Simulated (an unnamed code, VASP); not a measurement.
One calculation of EuMn3, two programs

Contents of INCAR:

```
SYSTEM = EuMn3
  PREC = Accurate
  ENCUT = 520
  EDIFF = 1E-6
  ISMEAR = 0
  SIGMA = 0.05
  LREAL = .False.
  LASPH = .True.
  NELM = 150
  ALGO = Normal
  ISIF = 2
  LWAVE = .False.
  LCHARG = .True.
  ISPIN = 2
  MAGMOM = 7.21 -3.8 -3.8 -3.8
  LORBIT = 11
  LMAXMIX = 6
  GGA = PE
  LELF = .True.
  LVHAR = .True.
  NBANDS = 40
```

File KPOINTS:

```
regular mesh
0
Gamma
  8 8 8
  0 0 0
```

The input POSCAR:

```
EuMn3
1.0
    4.1263427890      0.0000000000      0.0000000000
    0.0000000000      4.1263427890      0.0000000000
    0.0000000000      0.0000000000      4.1263427890
Eu Mn
1 3
Direct
    0.0000000000      0.0000000000      0.0000000000
    0.0000000000      0.5000000000      0.5000000000
    0.5000000000      0.5000000000      0.0000000000
    0.5000000000      0.0000000000      0.5000000000
```

Input for the unnamed code:

```yaml
crystal:
  lattice:
    - [4.126342789, 0.0, 0.0]
    - [0.0, 4.126342789, 0.0]
    - [0.0, 0.0, 4.126342789]
  atoms:
    - { symbol: Eu, position: [0.0, 0.0, 0.0], spin: 7.21 }
    - { symbol: Mn, position: [0.0, 0.5, 0.5], spin: -3.8 }
    - { symbol: Mn, position: [0.5, 0.5, 0.0], spin: -3.8 }
    - { symbol: Mn, position: [0.5, 0.0, 0.5], spin: -3.8 }
basis:
  ecutwfc: 420
  ecutrho_ratio: 4
kpoints:
  mp_grid: { grid: [8, 8, 8] }
hamiltonian:
  xc: pbe
scf:
  occupations: { method: gaussian, width: 0.05 }
output:
  forces: true
  stress: true
  eigenvalues: true
  populations: true
magnetization:
  spin_polarized: true
```

Alike in both runs: task single point; functional PBE; k mesh 8 × 8 × 8; occupations gaussian, width 0.05 eV; collinear spin.

|  | VASP | unnamed code |
| --- | --- | --- |
| version | VASP 6.6.1 | unnamed code |
| potentials or method | VASP PAW PBE potentials, release 64 (Eu, Mn_pv) | scalar-relativistic, plane waves, PAW |
| plane-wave cutoff (eV) | 520 | 420 |
| valence electrons in the cell | 56 | 62 |

The unnamed code gave:

```
gap on the k mesh at the Fermi level (eV)                     : none
pressure (GPa)                                                : 0.0
net moment per atom (μB)                                      : 0.90
size of the moment on the site where the two differ most (μB) : 6.54
```

Task: What did VASP give for the same quantities?

Result: gap on the k mesh at the Fermi level (eV): none; pressure (GPa): 0.0; net moment per atom (μB): 0.90; size of the moment on the site where the two differ most (μB): 6.46.

Site moments also hang on the region over which each program counts them. A gap of «none» marks a metal or a gap that the smearing closes. VASP's potentials hold 56 valence electrons a cell and the unnamed code's 62, so a difference there can come from the potentials and not from the codes. The unnamed code's warnings: given moment on shells.

Neither program's run includes spin-orbit coupling.

Run times:

|  | unnamed code | VASP |
| --- | --- | --- |
| wall time | 18 s | not given |
| run on | 2 threads | 1 core |
| processor | Arm Neoverse V1 | AMD EPYC 9R45 (Zen 5) |
| launch command | `dft run input.yaml --threads 2 --pin off --max-ram 2662MiB --backend cpu --events-out ev --progress --plain --runs-dir out` | `mpirun -np 1 vasp_std > vasp.out` |

Each run was timed once on a host shared with other jobs, which can slow it. A run may also have computed things that aren't shown. The unnamed code was a development build. These times show the scale of the cost.
